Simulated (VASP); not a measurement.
Crystal: ScAl2N3.

```
Sc Al N
1.0
     2.71744    0.00000    0.00000
    -1.35872    2.35337    0.00000
     0.00000    0.00000   11.34012
Sc Al N
1 2 3
Direct
  0.33333 0.66667 0.11904
  0.33333 0.66667 0.74884
  0.66667 0.33333 0.26206
  0.66667 0.33333 0.86128
  0.66667 0.33333 0.63625
  0.33333 0.66667 0.37252
```

The cell was generated, and may not be a known phase.

```yaml
Program: VASP 6.6.1
Task: relaxation of cell and atoms
Functional: PBE
Potentials_or_basis: VASP PAW PBE potentials, release 64 (Sc_sv, Al, N)
Cutoff: 600 eV
k_mesh: 5 × 5 × 1
Occupations: gaussian, width 0.15 eV
Spin: no spin polarisation
```

At the start: pressure 25.4 GPa; volume 12.09 Å³/atom.

Question: How do energy, volume and symmetry change on relaxing?

Answer: Over 36 steps the energy falls by 2602.8 meV/atom and the volume is 12.04 Å³/atom (-0.4 %); space group P3m1 (No. 156, to 0.1 Å) before and after.

Step by step:
```csv
step,energy change (eV),largest force (eV/Å),pressure (GPa),volume (Å³)
1,0.0000,11.6355,25.41,72.52
2,-6.5664,3.2944,-10.33,94.28
3,-6.7902,3.4402,-12.56,97.56
4,-6.9676,3.5723,-16.60,104.31
5,-10.6093,2.4393,-5.69,84.76
6,-11.0934,3.1685,8.66,74.50
7,-11.1779,2.2831,2.47,77.99
8,-11.1868,2.4307,3.48,77.34
9,-11.6583,2.7544,-1.46,76.97
10,-11.6625,2.8117,-1.80,76.89
11,-12.3316,3.9461,-3.31,75.95
12,-14.4280,4.2497,-0.19,72.97
13,-11.5582,13.0122,34.72,66.19
14,-14.4675,4.1946,2.03,71.61
15,-14.2704,3.5141,11.80,69.02
16,-14.5746,3.3945,5.31,70.51
17,-15.3645,1.3670,2.92,73.72
18,-15.3649,1.3692,2.94,73.86
19,-15.4782,0.8502,-3.24,76.47
20,-15.4963,0.3613,-1.74,75.74
21,-15.5167,0.4310,1.21,74.53
22,-15.5168,0.4280,1.08,74.58
23,-15.5334,0.2775,0.10,74.80
24,-15.5346,0.3216,-0.22,74.88
25,-15.5457,0.3211,-0.31,74.77
26,-15.5606,0.5818,-0.56,74.48
27,-15.5657,0.5584,-0.60,74.38
28,-15.5792,0.4893,-0.74,74.10
29,-15.5958,0.5063,-1.01,73.52
30,-15.5643,0.7471,-1.45,72.37
31,-15.5974,0.5356,-1.09,73.34
32,-15.6071,0.3310,-0.67,72.96
33,-15.6137,0.1896,0.20,72.26
34,-15.6138,0.1809,0.12,72.32
35,-15.6157,0.1027,0.14,72.28
36,-15.6165,0.0590,0.16,72.24
```

Final structure:
```cif
data_structure
_symmetry_space_group_name_H-M 'P 1'
_symmetry_Int_Tables_number 1
_cell_length_a 3.1775
_cell_length_b 3.1775
_cell_length_c 8.2621
_cell_angle_alpha 90.000
_cell_angle_beta 90.000
_cell_angle_gamma 120.000
_cell_volume 72.24
loop_
_atom_site_label
_atom_site_type_symbol
_atom_site_fract_x
_atom_site_fract_y
_atom_site_fract_z
_atom_site_occupancy
Sc1 Sc 0.33333 0.66667 0.05135 1
Al1 Al 0.33333 0.66667 0.68535 1
Al2 Al 0.66667 0.33333 0.38179 1
N1 N 0.66667 0.33333 0.94808 1
N2 N 0.66667 0.33333 0.61645 1
N3 N 0.33333 0.66667 0.31699 1
```

Caveat: the k points lie up to 0.76 Å⁻¹ apart in the final cell; a cell axis changed by over 15 % at a fixed basis, so the end point is rough; the relaxation stopped at a loose force limit of 0.08 eV/Å, so its end isn't a converged minimum.

The PBE cell relaxation behind this (6 atoms in its input) needed 8.4 min (wall time) on one MPI rank of Intel Xeon 8481C. Launch command: `mpirun -np 1 vasp_std > vasp.out`. The host was shared with other jobs.
